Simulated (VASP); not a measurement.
# Cs2La2Hg2Se5 (a cell with a defect) in VASP: single point with PBE

Aim: the single point of Cs2La2Hg2Se5 (a cell with a defect) with PBE.

All numbers are computed with VASP 6.6.1; they aren't measurements. Logs are shortened: lines on timing, memory, paths and dates and some standing lists are left out, and cuts for length are marked.

## (1) The cell of the first run

The cell holds a defect, 11 atoms: a = 4.355 Å, b = 8.324 Å, c = 11.266 Å, α = 89.24°, β = 89.99°, γ = 73.32°.

## (2) Single point, PBE

File POSCAR:

```
Cs2La2Hg2Se5
1.0
    4.3541310000     -0.0587540000     -0.0002130000
    2.2820690000     -8.0053660000     -0.0543980000
    0.0005530000     -0.0787390000    -11.2659140000
Hg La Cs Se
2 2 2 5
Direct
    0.4943630000      0.0571060000      0.7695150000
    0.5575790000      0.9289760000      0.2442470000
    0.9937060000      0.0091090000      0.9959930000
    0.9358740000      0.0175860000      0.5062490000
    0.7016320000      0.5324230000      0.7244800000
    0.2822890000      0.4845930000      0.2478310000
    0.3727630000      0.2568170000      0.9426960000
    0.6076860000      0.7496350000      0.0600810000
    0.3454300000      0.2830100000      0.5707230000
    0.0506740000      0.8705030000      0.7560550000
    0.9384910000      0.1269170000      0.2341020000
```

File INCAR.step1:

```
  PREC = Accurate
  ENCUT = 520
  EDIFF = 1E-6
  ISMEAR = -1
  SIGMA = 0.1
  LREAL = F
  LASPH = T
  NELM = 100
  ALGO = Normal
  ISIF = 2
  LWAVE = F
  LCHARG = T
  LMAXMIX = 6
  GGA = PE
  NBANDS = 58
```

File KPOINTS.step1:

```
Automatic mesh
0
Gamma
  4 3 2
  0 0.5 0
```

File INCAR.step2:

```
  PREC = Accurate
  ENCUT = 520
  EDIFF = 1E-6
  ISMEAR = 0
  SIGMA = 0.1
  LREAL = F
  LASPH = T
  NELM = 100
  ALGO = Normal
  ISIF = 2
  LWAVE = F
  LCHARG = F
  LMAXMIX = 6
  GGA = PE
  LORBIT = 11
  NEDOS = 2001
  ICHARG = 11
```

File KPOINTS.step2:

```
regular mesh
0
Gamma
  6 5 3
```

Potentials or basis: VASP PAW PBE potentials, release 64 (Hg, La, Cs_sv, Se).

The run is started by

```bash
$ cat potpaw_PBE.64/Hg/POTCAR potpaw_PBE.64/La/POTCAR potpaw_PBE.64/Cs_sv/POTCAR potpaw_PBE.64/Se/POTCAR > POTCAR
$ cp INCAR.step1 INCAR
$ cp KPOINTS.step1 KPOINTS
$ mpirun -np 1 vasp_std > vasp.out
$ cp INCAR.step2 INCAR
$ cp KPOINTS.step2 KPOINTS
$ mpirun -np 1 vasp_std > vasp.out
```

OUTCAR:

```text
PREC = Accurate
   ENCUT = 520
   EDIFF = 1E-6
   ISMEAR = 0
   LREAL = F
   LASPH = T
   NELM = 100
   ISIF = 2
   GGA = PE
   LORBIT = 11
   ICHARG = 11

 ion  position               nearest neighbor table
   1  0.494  0.057  0.770-  10 2.48   7 2.54  10 2.81   9 2.86   3 3.30   3 3.45   4 3.50
   2  0.558  0.929  0.244-   8 2.54  11 2.65  11 2.73   3 3.54   4 3.57   3 3.65
   3  0.994  0.009  0.996-  11 2.85  10 2.94   7 2.95   8 3.00   7 3.04   8 3.17   1 3.30   1 3.45
                             2 3.54   2 3.65
   4  0.936  0.018  0.506-   9 2.97  10 3.04  11 3.19   1 3.50   2 3.57
   5  0.702  0.532  0.724-
   6  0.282  0.485  0.248-
   7  0.373  0.257  0.943-   1 2.54   3 2.95   3 3.04
   8  0.608  0.750  0.060-   2 2.54   3 3.00   3 3.17
   9  0.345  0.283  0.571-   1 2.86   4 2.97
  10  0.051  0.871  0.756-   1 2.48   1 2.81   3 2.94   4 3.04
  11  0.938  0.127  0.234-   2 2.65   2 2.73   3 2.85   4 3.19

  LATTYP: Found a triclinic cell.
 ALAT       =    10.4437619743
 B/A-ratio  =     0.4169500805
 C/A-ratio  =     1.0787481749
 COS(alpha) =     0.0001922933
 COS(beta)  =     0.0106566250
 COS(gamma) =     0.6457830738

  Lattice vectors:

 A1 = (  -6.6362000000,   8.0641200000,   0.0546110000)
 A2 = (  -4.3541310000,   0.0587540000,   0.0002130000)
 A3 = (  -0.0005530000,   0.0787390000,  11.2659140000)

Analysis of symmetry for initial positions (statically):
=====================================================================
 Subroutine PRICEL returns:
 Original cell was already a primitive cell.

 Routine SETGRP: Setting up the symmetry group for a
 triclinic supercell.

 Subroutine GETGRP returns: Found  1 space group operations
 (whereof  1 operations were pure point group operations)
 out of a pool of  2 trial point group operations.

The static configuration has the point symmetry C_1 .

Analysis of symmetry for dynamics (positions and initial velocities):
=====================================================================
 Subroutine PRICEL returns:
 Original cell was already a primitive cell.

 Routine SETGRP: Setting up the symmetry group for a
 triclinic supercell.

 Subroutine GETGRP returns: Found  1 space group operations
 (whereof  1 operations were pure point group operations)
 out of a pool of  2 trial point group operations.

The dynamic configuration has the point symmetry C_1 .

 Subroutine INISYM returns: Found  1 space group operations
 (whereof  1 operations are pure point group operations),
 and found     1 'primitive' translations

----------------------------------------------------------------------------------------

                                     Primitive cell

  volume of cell :     391.1602

  direct lattice vectors                    reciprocal lattice vectors
     4.354131000 -0.058754000 -0.000213000     0.230553834  0.065726430 -0.000448054
     2.282069000 -8.005366000 -0.054398000    -0.001692148 -0.125404544  0.000876386
     0.000553000 -0.078739000-11.265914000     0.000003812  0.000604279 -0.088767549

  length of vectors
     4.354527396  8.324462917 11.266189169     0.239739931  0.125419022  0.088769606

  position of ions in fractional coordinates (direct lattice)
     0.494363000  0.057106000  0.769515000
     0.557579000  0.928976000  0.244247000
     0.993706000  0.009109000  0.995993000
     0.935874000  0.017586000  0.506249000
     0.701632000  0.532423000  0.724480000
     0.282289000  0.484593000  0.247831000
     0.372763000  0.256817000  0.942696000
     0.607686000  0.749635000  0.060081000
     0.345430000  0.283010000  0.570723000
     0.050674000  0.870503000  0.756055000
     0.938491000  0.126917000  0.234102000

  ion indices of the primitive-cell ions
   primitive index   ion index
                 1           1
                 2           2
                 3           3
                 4           4
                 5           5
                 6           6
                 7           7
                 8           8
                 9           9
                10          10
                11          11

----------------------------------------------------------------------------------------

 KPOINTS: regular mesh

Automatic generation of k-mesh.
 Grid dimensions read from file:
 generate k-points for:    6    5    3

 Generating k-lattice:

  Cartesian coordinates                     Fractional coordinates (reciprocal lattice)
     0.038425639  0.010954405 -0.000074676     0.166666667 -0.000000000 -0.000000000
    -0.000338430 -0.025080909  0.000175277    -0.000000000  0.200000000 -0.000000000
     0.000001271  0.000201426 -0.029589183     0.000000000  0.000000000  0.333333333

  Length of vectors
     0.039956655  0.025083804  0.029589869

  Shift w.r.t. Gamma in fractional coordinates (k-lattice)
     0.000000000  0.000000000  0.000000000

 Subroutine IBZKPT returns following result:
 ===========================================

 Found     46 irreducible k-points:

 Following reciprocal coordinates:
            Coordinates               Weight
  0.000000  0.000000  0.000000      1.000000
  0.166667  0.000000  0.000000      2.000000
  0.333333 -0.000000  0.000000      2.000000
  0.500000  0.000000  0.000000      1.000000
 -0.000000  0.200000 -0.000000      2.000000
  0.166667  0.200000  0.000000      2.000000
[... 16 lines left out ...]
 -0.000000  0.200000  0.333333      2.000000
  0.166667  0.200000  0.333333      2.000000
 [... further k-points ...]
   k-points           NKPTS =     46   k-points in BZ     NKDIM =     46   number of bands    NBANDS=     56
   number of dos      NEDOS =   2001   number of ions     NIONS =     11
   total plane-waves  NPLWV = 172032
   dimension x,y,z NGX =    32 NGY =   64 NGZ =   84
   dimension x,y,z NGXF=    64 NGYF=  128 NGZF=  168
   ions per type =               2   2   2   5
   NGX,Y,Z   is equivalent  to a cutoff of  12.22, 12.78, 12.40 a.u.
   NGXF,Y,Z  is equivalent  to a cutoff of  24.43, 25.56, 24.79 a.u.
 SYSTEM =  unknown system
   PREC   = accura    normal or accurate (medium, high low for compatibility)
   ISTART =      0    job   : 0-new  1-cont  2-samecut
   ICHARG =     11    charge: 1-file 2-atom 10-const
   ISPIN  =      1    spin polarized calculation?
   LNONCOLLINEAR =      F non collinear calculations
   LSORBIT =      F    spin-orbit coupling
   LASPH  =      T    aspherical Exc in radial PAW
   ENCUT  =  520.0 eV  38.22 Ry    6.18 a.u.   8.10 15.48 20.95*2*pi/ulx,y,z
   NELM   =    100;   NELMIN=  2; NELMDL=  0     # of ELM steps
   EDIFF  = 0.1E-05   stopping-criterion for ELM
   LREAL  =      F    real-space projection
   EDIFFG = 0.1E-04   stopping-criterion for IOM
   NSW    =      0    number of steps for IOM
   IBRION =     -1    ionic relax: 0-MD 1-quasi-New 2-CG
   NFREE  =      0    steps in history (QN), initial steepest desc. (CG)
   ISIF   =      2    stress and relaxation
   ISYM   =      2    0-nonsym 1-usesym 2-fastsym
   POTIM  = 0.5000    time-step for ionic-motion
   TEBEG  =    0.0;   TEEND  =   0.0 temperature during run
   PSTRESS=    0.0 pullay stress
   NELECT =      94.0000    total number of electrons
   NUPDOWN=      -1.0000    fix difference up-down
   EMIN   =  10.00;   EMAX   =-10.00  energy-range for DOS
   EFERMI =   0.00;   METHOD = LEGACY
   ISMEAR =     0;   SIGMA  =   0.10  broadening in eV -4-tet -1-fermi 0-gaus
   EFERMI_NEDOS =   21; number of points for ismear=-14 and -15
   IALGO  =     38    algorithm
   IMIX   =      4    mixing-type and parameters
     AMIX     =   0.40;   BMIX     =  1.00
     AMIX_MAG =   1.60;   BMIX_MAG =  1.00
  volume/ion in A,a.u.               =      35.56       239.97
  Fermi-wavevector in a.u.,A,eV,Ry     =   1.017808  1.923378 14.094728  1.035933
  Thomas-Fermi vector in A             =   2.151230
   LORBIT       =     11    0 simple, 1 ext, 2 COOP (PROOUT), +10 PAW based schemes
   GGA     = PE    functional components
   LHFCALC =     F    Hartree Fock is set to
   AEXX    =    0.0000 exact exchange contribution
   IVDW    =     0    specifies the selected vdW correction
   LEPSILON=     F    determine dielectric tensor
   LRPA    =     F    only Hartree local field effects (RPA)
 non-spin polarized calculation
 Gauss-broadening in eV      SIGMA  =   0.10
  energy-cutoff  :      520.00
  volume of cell :      391.16
 maximum number of plane-waves:     10562

 number of electron      93.9999997 magnetization

 Free energy of the ion-electron system (eV)
  ---------------------------------------------------
  ext. energy  EPLUGINS =         0.00000000
  ---------------------------------------------------
  free energy    TOTEN  =       -41.02867708 eV

  energy without entropy =      -41.02421398  energy(sigma->0) =      -41.02644553

 E-fermi :   3.2355     XC(G=0):  -8.3718

 val. band max:        3.1391021860   @ k =   0.3333   0.2000  -0.0000
 cond. band min:       3.3096838966   @ k =   0.0000  -0.0000   0.3333
 fundamental gap:      0.1705817106
 Fermi energy:         3.2355349649

 k-point     1 :       0.0000    0.0000    0.0000
  band No.  band energies     occupation
      1     -30.4785      2.00000
      2     -29.3493      2.00000
      3     -18.9768      2.00000
      4     -18.8658      2.00000
      5     -14.2883      2.00000
      6     -14.2629      2.00000
[... 48 lines left out ...]
     55       4.4733      0.00000
     56       4.5187      0.00000

 k-point     2 :       0.1667    0.0000    0.0000
  band No.  band energies     occupation
      1     -30.4760      2.00000
      2     -29.3459      2.00000
      3     -18.9659      2.00000
      4     -18.8560      2.00000
      5     -14.2798      2.00000
      6     -14.2546      2.00000
[... 48 lines left out ...]
     55       4.4899      0.00000
     56       4.5746      0.00000

 k-point     3 :       0.3333   -0.0000    0.0000
  band No.  band energies     occupation
      1     -30.4709      2.00000
      2     -29.3389      2.00000
      3     -18.9440      2.00000
      4     -18.8360      2.00000
      5     -14.2659      2.00000
      6     -14.2549      2.00000
[... 1172 lines left out ...]
 k-point    23 :      -0.0000    0.2000    0.3333
  band No.  band energies     occupation
      1     -30.4785      2.00000
      2     -29.3493      2.00000
      3     -18.9768      2.00000
      4     -18.8658      2.00000
      5     -14.2852      2.00000
      6     -14.2580      2.00000
[... 48 lines left out ...]
     55       4.4498      0.00000
     56       4.4906      0.00000

 k-point    24 :       0.1667    0.2000    0.3333
  band No.  band energies     occupation
      1     -30.4760      2.00000
      2     -29.3459      2.00000
      3     -18.9659      2.00000
      4     -18.8560      2.00000
      5     -14.2764      2.00000
      6     -14.2508      2.00000
[... 48 lines left out ...]
     55       4.4953      0.00000
     56       4.6149      0.00000

 [... further k-points ...]

------------------------ aborting loop because EDIFF is reached ----------------------------------------

  FORCE on cell =-STRESS in cart. coord.  units (eV):
  Direction    XX          YY          ZZ          XY          YZ          ZX
  --------------------------------------------------------------------------------------
  -------------------------------------------------------------------------------------
  Total        8.4173736      4.7681281      4.0249518      3.1871594      3.2643822      0.1233896
  in kB       34.4772434     19.5300721     16.4860502     13.0544842     13.3707861      0.5053991
  external PRESSURE =      23.4977886 kB  Pullay stress =       0.0000000 kB

 VOLUME and BASIS-vectors are now :
 -----------------------------------------------------------------------------
  energy-cutoff  :      520.00
  volume of cell :      391.16
      direct lattice vectors                 reciprocal lattice vectors
     4.354131000 -0.058754000 -0.000213000     0.230553834  0.065726430 -0.000448054
     2.282069000 -8.005366000 -0.054398000    -0.001692148 -0.125404544  0.000876386
     0.000553000 -0.078739000-11.265914000     0.000003812  0.000604279 -0.088767549

 POSITION                                       TOTAL-FORCE (eV/Angst)
 -----------------------------------------------------------------------------------
      2.28327     -0.54679     -8.67250        -1.138172     -1.016476      0.878461
      4.54789     -7.48878     -2.80232        -0.233459      0.715818     -2.200205
      4.34806     -0.20973    -11.22148         0.161102      0.330136     -0.949983
      4.11533     -0.23563     -5.70451         0.358915     -0.876532      1.056863
      4.27042     -4.36051     -8.19104         0.158260      0.206323     -0.513712
      2.33513     -3.91544     -2.81846        -0.143139     -0.127670      0.076756
      2.20965     -2.15204    -10.63438        -0.376348     -0.524449     -0.246709
      4.35670     -6.04154     -0.71778         0.252188      0.238089      1.011728
      2.15021     -2.33083     -6.44518        -0.137157      1.074498      0.548636
      2.20761     -7.03120     -8.56502         0.938061      1.043176      1.149144
      4.37608     -1.08959     -2.64448         0.159750     -1.062914     -0.810980
 -----------------------------------------------------------------------------------
    total drift:                               -0.006822      0.031036      0.003502

  FREE ENERGIE OF THE ION-ELECTRON SYSTEM (eV)
  ---------------------------------------------------
  free  energy   TOTEN  =       -41.0286770791 eV

  energy  without entropy=      -41.0242139837  energy(sigma->0) =      -41.02644553

 total charge

# of ion       s       p       d       f       tot
--------------------------------------------------
    1        0.750   0.481   9.349   0.000  10.580
    2        0.811   0.431   9.321   0.000  10.564
    3        2.018   5.668   0.663   0.204   8.553
    4        2.013   5.648   0.570   0.156   8.386
    5        1.837   4.700   0.043   0.000   6.581
    6        1.835   4.699   0.036   0.000   6.570
    7        1.459   2.381   0.020   0.000   3.860
    8        1.454   2.386   0.019   0.000   3.859
    9        1.454   2.367   0.010   0.000   3.831
   10        1.460   2.396   0.030   0.000   3.887
   11        1.457   2.405   0.026   0.000   3.887
--------------------------------------------------
tot         16.548  33.562  20.088   0.360  70.558
```

Wall time 19 min (1 thread of Intel Xeon 6975P-C (Granite Rapids), shared host); peak memory 1.1 GiB.

Results:

* Valence electrons inside the program's atomic spheres: Hg 10.58, 10.56; La 8.55, 8.39; Cs 6.58, 6.57; Se 3.86, 3.83, 3.89 (each value once)

Levels at points of the mesh, in eV from the valence-band top:
```csv
k point,band 45,band 46,band 47,band 48,band 49,band 50
"(0.00, 0.00, 0.00)",-1.31,-0.95,-0.58,0.42,0.82,1.12
"(0.50, 0.00, 0.00)",-1.80,-1.50,-0.03,0.96,1.11,1.15
```

Caveat: spin-orbit coupling is left out, which moves the levels of the heavy elements.
